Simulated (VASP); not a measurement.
# HfH2 (I4/mmm) in VASP: further runs

HfH2 is run at these levels: LDA; tasks: electric field gradients.

Everything below comes from runs of VASP 6.6.1. Logs are shortened: lines on timing, memory, paths and dates and some standing lists are left out, and cuts for length are marked.

### 1 The cell of the first run

The structure is tetragonal, space group I4/mmm (No. 139). Conventional cell: a = 3.407 Å, b = 3.407 Å, c = 4.272 Å, α = 90.00°, β = 90.00°, γ = 90.00°. Within 2.7 Å of Hf (site symmetry 4/mmm) lie 8 H at 2.01 Å. H (site symmetry -4m2) has 4 Hf at 2.01 Å and 6 H at 2.14 to 2.41 Å within 2.7 Å.

### 2 Electric field gradients, LDA (8.26 Å³/atom)

File INCAR:

```
SYSTEM = HfH2
ALGO = Normal
EDIFF = 1E-8
ENCUT = 520
GGA = CA
ISIF = 2
ISMEAR = -1
LASPH = .True.
LCHARG = .False.
LEFG = .True.
LREAL = .False.
LWAVE = .False.
NBANDS = 13
NELM = 60
PREC = Accurate
SIGMA = 0.03
```

File KPOINTS:

```
k-points
0
Gamma
  12 12 12
  0 0 0
```

File POSCAR:

```
HfH2
1.0
   -1.7035002431      1.7035002431      2.1359875100
    1.7035002431     -1.7035002431      2.1359875100
    1.7035002431      1.7035002431     -2.1359875100
Hf H
1 2
Direct
    0.0000000000      0.0000000000      0.0000000000
    0.7500000000      0.2500000000      0.5000000000
    0.2500000000      0.7500000000      0.5000000000
```

Potentials or basis: VASP PAW LDA potentials, release 64 (Hf_pv, H).

Command:

```sh
$ cat potpaw_LDA.64/Hf_pv/POTCAR potpaw_LDA.64/H/POTCAR > POTCAR
$ mpirun -np 1 vasp_std > vasp.out
```

OUTCAR:

```text
SYSTEM = HfH2
   EDIFF = 1E-8
   ENCUT = 520
   GGA = CA
   ISIF = 2
   ISMEAR = -1
   LASPH = .True.
   LREAL = .False.
   NELM = 60
   PREC = Accurate

 ion  position               nearest neighbor table
   1  0.000  0.000  0.000-   2 2.01   3 2.01   2 2.01   3 2.01   2 2.01   3 2.01   2 2.01   3 2.01

   2  0.750  0.250  0.500-   1 2.01   1 2.01   1 2.01   1 2.01
   3  0.250  0.750  0.500-   1 2.01   1 2.01   1 2.01   1 2.01

  LATTYP: Found a body centered tetragonal cell.
 ALAT       =     3.4070004862
 C/A-ratio  =     1.2538815411

  Lattice vectors:

 A1 = (  -1.7035002431,   1.7035002431,   2.1359875100)
 A2 = (   1.7035002431,  -1.7035002431,   2.1359875100)
 A3 = (   1.7035002431,   1.7035002431,  -2.1359875100)

Analysis of symmetry for initial positions (statically):
=====================================================================
 Subroutine PRICEL returns:
 Original cell was already a primitive cell.

 Routine SETGRP: Setting up the symmetry group for a
 body centered tetragonal supercell.

 Subroutine GETGRP returns: Found 16 space group operations
 (whereof 16 operations were pure point group operations)
 out of a pool of 16 trial point group operations.

The static configuration has the point symmetry D_4h.

Analysis of symmetry for dynamics (positions and initial velocities):
=====================================================================
 Subroutine PRICEL returns:
 Original cell was already a primitive cell.

 Routine SETGRP: Setting up the symmetry group for a
 body centered tetragonal supercell.

 Subroutine GETGRP returns: Found 16 space group operations
 (whereof 16 operations were pure point group operations)
 out of a pool of 16 trial point group operations.

The dynamic configuration has the point symmetry D_4h.

 Subroutine INISYM returns: Found 16 space group operations
 (whereof 16 operations are pure point group operations),
 and found     1 'primitive' translations

----------------------------------------------------------------------------------------

                                     Primitive cell

  volume of cell :      24.7938

  direct lattice vectors                    reciprocal lattice vectors
    -1.703500243  1.703500243  2.135987510     0.000000000  0.293513313  0.234083766
     1.703500243 -1.703500243  2.135987510     0.293513313  0.000000000  0.234083766
     1.703500243  1.703500243 -2.135987510     0.293513313  0.293513313  0.000000000

  length of vectors
     3.219669051  3.219669051  3.219669051     0.375426790  0.375426790  0.415090508

  position of ions in fractional coordinates (direct lattice)
     0.000000000  0.000000000  0.000000000
     0.750000000  0.250000000  0.500000000
     0.250000000  0.750000000  0.500000000

  ion indices of the primitive-cell ions
   primitive index   ion index
                 1           1
                 2           2
                 3           3

----------------------------------------------------------------------------------------

 KPOINTS: k-points

Automatic generation of k-mesh.
 Grid dimensions read from file:
 generate k-points for:   12   12   12

 Generating k-lattice:

  Cartesian coordinates                     Fractional coordinates (reciprocal lattice)
     0.000000000  0.024459443  0.019506980     0.083333333  0.000000000 -0.000000000
     0.024459443  0.000000000  0.019506980     0.000000000  0.083333333 -0.000000000
     0.024459443  0.024459443  0.000000000     0.000000000  0.000000000  0.083333333

  Length of vectors
     0.031285566  0.031285566  0.034590876

  Shift w.r.t. Gamma in fractional coordinates (k-lattice)
     0.000000000  0.000000000  0.000000000

 Subroutine IBZKPT returns following result:
 ===========================================

 Found    163 irreducible k-points:

 Following reciprocal coordinates:
            Coordinates               Weight
  0.000000  0.000000  0.000000      1.000000
  0.083333  0.000000  0.000000      8.000000
  0.166667  0.000000  0.000000      8.000000
  0.250000  0.000000 -0.000000      8.000000
  0.333333  0.000000  0.000000      8.000000
  0.416667  0.000000  0.000000      8.000000
[... 16 lines left out ...]
  0.500000  0.166667 -0.000000     16.000000
 -0.416667  0.166667  0.000000     16.000000
 [... further k-points ...]
   k-points           NKPTS =    163   k-points in BZ     NKDIM =    163   number of bands    NBANDS=     13
   number of dos      NEDOS =    301   number of ions     NIONS =      3
   total plane-waves  NPLWV =  13824
   dimension x,y,z NGX =    24 NGY =   24 NGZ =   24
   dimension x,y,z NGXF=    48 NGYF=   48 NGZF=   48
   ions per type =               1   2
   NGX,Y,Z   is equivalent  to a cutoff of  12.39, 12.39, 12.39 a.u.
   NGXF,Y,Z  is equivalent  to a cutoff of  24.78, 24.78, 24.78 a.u.
 SYSTEM =  HfH2
   PREC   = accura    normal or accurate (medium, high low for compatibility)
   ISTART =      0    job   : 0-new  1-cont  2-samecut
   ICHARG =      2    charge: 1-file 2-atom 10-const
   ISPIN  =      1    spin polarized calculation?
   LNONCOLLINEAR =      F non collinear calculations
   LSORBIT =      F    spin-orbit coupling
   LASPH  =      T    aspherical Exc in radial PAW
   ENCUT  =  520.0 eV  38.22 Ry    6.18 a.u.   5.99  5.99  5.99*2*pi/ulx,y,z
   NELM   =     60;   NELMIN=  2; NELMDL= -5     # of ELM steps
   EDIFF  = 0.1E-07   stopping-criterion for ELM
   LREAL  =      F    real-space projection
   EDIFFG = 0.1E-06   stopping-criterion for IOM
   NSW    =      0    number of steps for IOM
   IBRION =     -1    ionic relax: 0-MD 1-quasi-New 2-CG
   NFREE  =      0    steps in history (QN), initial steepest desc. (CG)
   ISIF   =      2    stress and relaxation
   ISYM   =      2    0-nonsym 1-usesym 2-fastsym
   POTIM  = 0.5000    time-step for ionic-motion
   TEBEG  =    0.0;   TEEND  =   0.0 temperature during run
   PSTRESS=    0.0 pullay stress
   NELECT =      12.0000    total number of electrons
   NUPDOWN=      -1.0000    fix difference up-down
   EMIN   =  10.00;   EMAX   =-10.00  energy-range for DOS
   EFERMI =   0.00;   METHOD = LEGACY
   ISMEAR =    -1;   SIGMA  =   0.03  broadening in eV -4-tet -1-fermi 0-gaus
   EFERMI_NEDOS =   21; number of points for ismear=-14 and -15
   IALGO  =     38    algorithm
   IMIX   =      4    mixing-type and parameters
     AMIX     =   0.40;   BMIX     =  1.00
     AMIX_MAG =   1.60;   BMIX_MAG =  1.00
  volume/ion in A,a.u.               =       8.26        55.77
  Fermi-wavevector in a.u.,A,eV,Ry     =   1.285348  2.428956 22.478466  1.652121
  Thomas-Fermi vector in A             =   2.417488
   LORBIT       =      0    0 simple, 1 ext, 2 COOP (PROOUT), +10 PAW based schemes
   GGA     = CA    functional components
   LHFCALC =     F    Hartree Fock is set to
   AEXX    =    0.0000 exact exchange contribution
   IVDW    =     0    specifies the selected vdW correction
   LEPSILON=     F    determine dielectric tensor
   LRPA    =     F    only Hartree local field effects (RPA)
 non-spin polarized calculation
  energy-cutoff  :      520.00
  volume of cell :       24.79
 maximum number of plane-waves:       684
   NGX = 11   NGY = 11   NGZ = 11

 number of electron      12.0000004 magnetization

 Free energy of the ion-electron system (eV)
  ---------------------------------------------------
  ext. energy  EPLUGINS =         0.00000000
  ---------------------------------------------------
  free energy    TOTEN  =       -19.49466383 eV

  energy without entropy =      -19.49285371  energy(sigma->0) =      -19.49375877

 E-fermi :   5.6219     XC(G=0): -11.8852

 val. band max:        5.6125268827   @ k =  -0.0833  -0.1667   0.0833
 cond. band min:       5.6314965019   @ k =  -0.2500  -0.2500   0.1667
 fundamental gap:      0.0189696192
 Fermi energy:         5.6218862201

 k-point     1 :       0.0000    0.0000    0.0000
  band No.  band energies     occupation
      1     -24.9475      2.00000
      2     -24.9475      2.00000
      3     -24.8835      2.00000
      4      -5.8571      2.00000
      5       4.5000      2.00000
      6       5.1122      2.00000
      7       5.1122      2.00000
      8       5.9302      0.00007
      9       7.5980      0.00000
     10       9.0228      0.00000
     11      17.4148      0.00000
     12      17.6759      0.00000
     13      17.8653      0.00000

 k-point     2 :       0.0833    0.0000    0.0000
  band No.  band energies     occupation
      1     -24.9868      2.00000
      2     -24.9572      2.00000
      3     -24.8989      2.00000
      4      -5.6492      2.00000
      5       3.1946      2.00000
      6       5.2037      2.00000
      7       5.6486      0.58247
      8       7.0455      0.00000
      9       7.5384      0.00000
     10       8.8769      0.00000
     11      16.3678      0.00000
     12      17.4210      0.00000
     13      18.3033      0.00000

 k-point     3 :       0.1667    0.0000    0.0000
  band No.  band energies     occupation
      1     -25.1179      2.00000
      2     -24.9837      2.00000
      3     -24.9145      2.00000
      4      -5.0704      2.00000
      5       1.8527      2.00000
      6       5.3473      1.99979
      7       5.9939      0.00001
      8       7.5679      0.00000
      9       8.4257      0.00000
     10       9.1334      0.00000
     11      15.0422      0.00000
     12      17.4174      0.00000
     13      19.5170      0.00000
[... 305 lines left out ...]
 k-point    23 :       0.5000    0.1667   -0.0000
  band No.  band energies     occupation
      1     -25.5720      2.00000
      2     -25.1671      2.00000
      3     -25.0065      2.00000
      4      -2.3847      2.00000
      5       0.1823      2.00000
      6       4.0384      2.00000
      7       6.5259      0.00000
      8       9.7934      0.00000
      9      10.0935      0.00000
     10      12.0222      0.00000
     11      12.9033      0.00000
     12      16.1526      0.00000
     13      17.4296      0.00000

 k-point    24 :      -0.4167    0.1667    0.0000
  band No.  band energies     occupation
      1     -25.5006      2.00000
      2     -25.1165      2.00000
      3     -25.0082      2.00000
      4      -2.7188      2.00000
      5       0.0587      2.00000
      6       4.1981      2.00000
      7       6.6360      0.00000
      8       8.8054      0.00000
      9       9.9519      0.00000
     10      12.5743      0.00000
     11      13.7333      0.00000
     12      15.7470      0.00000
     13      17.4284      0.00000

 [... further k-points ...]

------------------------ aborting loop because EDIFF is reached ----------------------------------------

  FORCE on cell =-STRESS in cart. coord.  units (eV):
  Direction    XX          YY          ZZ          XY          YZ          ZX
  --------------------------------------------------------------------------------------
  -------------------------------------------------------------------------------------
  Total        0.2367432      0.2367432     -0.1201724      0.0000000      0.0000000     -0.0000000
  in kB       15.2983635     15.2983635     -7.7655506      0.0000000      0.0000000     -0.0000000
  external PRESSURE =       7.6103921 kB  Pullay stress =       0.0000000 kB

 VOLUME and BASIS-vectors are now :
 -----------------------------------------------------------------------------
  energy-cutoff  :      520.00
  volume of cell :       24.79
      direct lattice vectors                 reciprocal lattice vectors
    -1.703500243  1.703500243  2.135987510     0.000000000  0.293513313  0.234083766
     1.703500243 -1.703500243  2.135987510     0.293513313  0.000000000  0.234083766
     1.703500243  1.703500243 -2.135987510     0.293513313  0.293513313  0.000000000

 POSITION                                       TOTAL-FORCE (eV/Angst)
 -----------------------------------------------------------------------------------
      0.00000      0.00000      0.00000        -0.000000     -0.000000      0.000000
     -0.00000      1.70350      1.06799        -0.000000      0.000000     -0.000000
      1.70350     -0.00000      1.06799         0.000000     -0.000000      0.000000
 -----------------------------------------------------------------------------------
    total drift:                               -0.000000      0.000000      0.000000

  FREE ENERGIE OF THE ION-ELECTRON SYSTEM (eV)
  ---------------------------------------------------
  free  energy   TOTEN  =       -19.4946638270 eV

  energy  without entropy=      -19.4928537144  energy(sigma->0) =      -19.49375877

 Electric field gradients (V/A^2)
---------------------------------------------------------------------
 ion       V_xx      V_yy      V_zz      V_xy      V_xz      V_yz
---------------------------------------------------------------------
   1      13.722    13.722   -27.444     0.001     0.000     0.000
   2       0.101     0.101    -0.203     0.001     0.001     0.001
   3       0.101     0.101    -0.203     0.001     0.001     0.001
---------------------------------------------------------------------

 Electric field gradients after diagonalization (V/A^2)
 (convention: |V_zz| > |V_xx| > |V_yy|)
----------------------------------------------------------------------
 ion       V_xx      V_yy      V_zz     asymmetry (V_yy - V_xx)/ V_zz
----------------------------------------------------------------------
   1      13.722    13.721   -27.444       0.000
   2       0.102     0.100    -0.203       0.011
   3       0.102     0.100    -0.203       0.011
----------------------------------------------------------------------

           NMR quadrupolar parameters

 Cq : quadrupolar parameter    Cq=e*Q*V_zz/h
 eta: asymmetry parameters     (V_yy - V_xx)/ V_zz
 Q  : nuclear electric quadrupole moment in mb (millibarn)
----------------------------------------------------------------------
 ion       Cq(MHz)       eta       Q (mb)
----------------------------------------------------------------------
   1      -0.066       0.000       1.000
   2      -0.000       0.011       1.000
   3      -0.000       0.011       1.000
----------------------------------------------------------------------
```

Run time: 19 s. Hardware: 1 thread of Intel Xeon Platinum 8488C (Sapphire Rapids), shared host; peak memory 0.16 GiB.

What came out:

```
Free energy                             : -19.4947 eV
Pressure                                : 0.8 GPa
Band gap on the k mesh                  : zero (bands 6 and 7 overlap by 1.11 eV)
Largest electric field gradient by atom : Hf -27.4; H -0.2 V/Å²
```

Levels at points of the mesh, in eV from the Fermi level:
```tsv
k point	band 4	band 5	band 6	band 7	band 8	band 9
(0.00, 0.00, 0.00)	-11.48	-1.12	-0.51	-0.51	0.31	1.98
(0.50, 0.00, 0.00)	-8.59	-4.98	-0.88	0.58	4.06	4.82
(0.50, 0.50, 0.00)	-6.83	-5.53	-4.29	4.20	4.47	5.67
(0.50, 0.50, 0.50)	-7.95	-4.08	-4.02	4.91	5.04	5.04
```

Electric field gradients, principal values (V/Å²):
| atom | least | middle | greatest (by size) |
| --- | --- | --- | --- |
| 1 Hf | 13.721 | 13.722 | -27.444 |
| 2 H | 0.100 | 0.102 | -0.203 |
| 3 H | 0.100 | 0.102 | -0.203 |

Caveat: without QUAD_EFG the Cq values of the log hold for a quadrupole moment of 1 mb, not for the nuclei; spin-orbit coupling is left out, which moves the levels of the heavy elements.

[end of part 1 of 2]
